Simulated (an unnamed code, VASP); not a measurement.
ScF3: VASP beside the unnamed code

```
Sc F
1.0
     3.49716    0.00000    0.00000
    -1.74858    3.02863    0.00000
     0.00000    0.00000   27.83358
Sc F
1 3
Direct
  0.66667 0.33333 0.30539
  0.00000 0.00000 0.26035
  0.00000 0.00000 0.35043
  0.33333 0.66667 0.30539
```

Alike in both runs: functional PBE; k mesh 6 × 6 × 1; occupations gaussian, width 0.02 eV; no spin polarisation.

The unnamed code relaxed the structure, and its values are those at the end. VASP's run is a single point on that final structure, the one shown.

|  | VASP | unnamed code |
| --- | --- | --- |
| version | VASP 6.6.1 | unnamed code |
| potentials or method | VASP PAW PBE potentials, release 64 (Sc_sv, F) | scalar-relativistic, plane waves, PAW |
| plane-wave cutoff (eV) | 520 | 420 |
| valence electrons in the cell | 32 | 32 |

|  | VASP | unnamed code | unnamed code less VASP |
| --- | --- | --- | --- |
| gap on the k mesh at the Fermi level (eV) | 4.76 | 4.78 | +0.020 |
| least direct gap on the mesh (eV) | 4.82 | 4.84 | +0.020 |
| rms of the force components (eV/Å) | 0.010 | 0.000 | -0.0103 |

The unnamed code's warnings: xc potential rough in thin density.

How long it took:

|  | VASP | unnamed code |
| --- | --- | --- |
| wall time | not given | 22 s |
| run on | 1 core | 1 thread |
| processor | Intel Xeon 8259CL | Arm Neoverse N1 |
| launch command | `mpirun -np 1 vasp_std > vasp.out` | `dft run input.yaml --threads 1 --pin off --max-ram 2560MiB --backend cpu --events-out ev --progress --plain --runs-dir out` |

Each time is that of a single run on a host shared with other jobs, which can slow it. The unnamed code's time covers its whole relaxation, of 2 steps. The unnamed code was a development build. These times show the scale of the cost.
